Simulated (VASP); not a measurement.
Write the native input for VASP 6.6.1 that does the following.

```yaml
Task: single point
Functional: PBE
Potentials_or_basis: VASP PAW PBE potentials, release 64 (Ce, Hf_pv, O)
Cutoff: 520 eV
k_mesh: 6 × 6 × 4
Occupations: gaussian, width 0.02 eV
Spin: no spin polarisation
Dipole_correction: no
Further_INCAR_settings: ALGO = Normal; EDIFF = 1e-07; NBANDS = 57
```

The structure of CeHf3O8 lies in POSCAR:

```
CeHf3O8
1.0
    3.4786985574     -3.5145278406      0.0000000000
    3.4786985574      3.5145278406      0.0000000000
    0.0000000000      0.0000000000      6.6775793551
Ce Hf O
1 3 8
Direct
    0.5000000000      0.5000000000      0.5000000000
    0.0000000000      0.0000000000      0.7563253055
    0.0000000000      0.0000000000      0.2436746945
    0.5000000000      0.5000000000      0.0000000000
    0.8056504492      0.1943495508      0.0000000000
    0.8182230682      0.1817769318      0.5000000000
    0.6989518582      0.6989518582      0.7667039487
    0.6989518582      0.6989518582      0.2332960513
    0.3010481418      0.3010481418      0.7667039487
    0.3010481418      0.3010481418      0.2332960513
    0.1943495508      0.8056504492      0.0000000000
    0.1817769318      0.8182230682      0.5000000000
```

These files were run (other wordings do the same):

INCAR

```
SYSTEM = CeHf3O8
  ALGO = Normal
  EDIFF = 1E-7
  ENCUT = 520
  GGA = PE
  ISIF = 2
  ISMEAR = 0
  LASPH = .TRUE.
  LCHARG = .FALSE.
  LREAL = .FALSE.
  LWAVE = .FALSE.
  NBANDS = 57
  NELM = 80
  PREC = Accurate
  SIGMA = 0.02
```

KPOINTS

```
k-points
0
G
  6 6 4
  0 0 0
```

Potentials or basis: VASP PAW PBE potentials, release 64 (Ce, Hf_pv, O).

Command:

```bash
$ cat potpaw_PBE.64/Ce/POTCAR potpaw_PBE.64/Hf_pv/POTCAR potpaw_PBE.64/O/POTCAR > POTCAR
$ mpirun -np 1 vasp_std > vasp.out
```

Results of the run:

* Pressure: -1.9 GPa
* Largest force: 0.163 eV/Å
* Band gap on the k mesh: 1.74 eV (least direct gap 1.78 eV)

Caveat: spin-orbit coupling is left out, which moves the levels of the heavy elements.

Run time: 33 min on 1 thread of Intel Xeon 8259CL (shared host), peak memory 0.5 GiB.
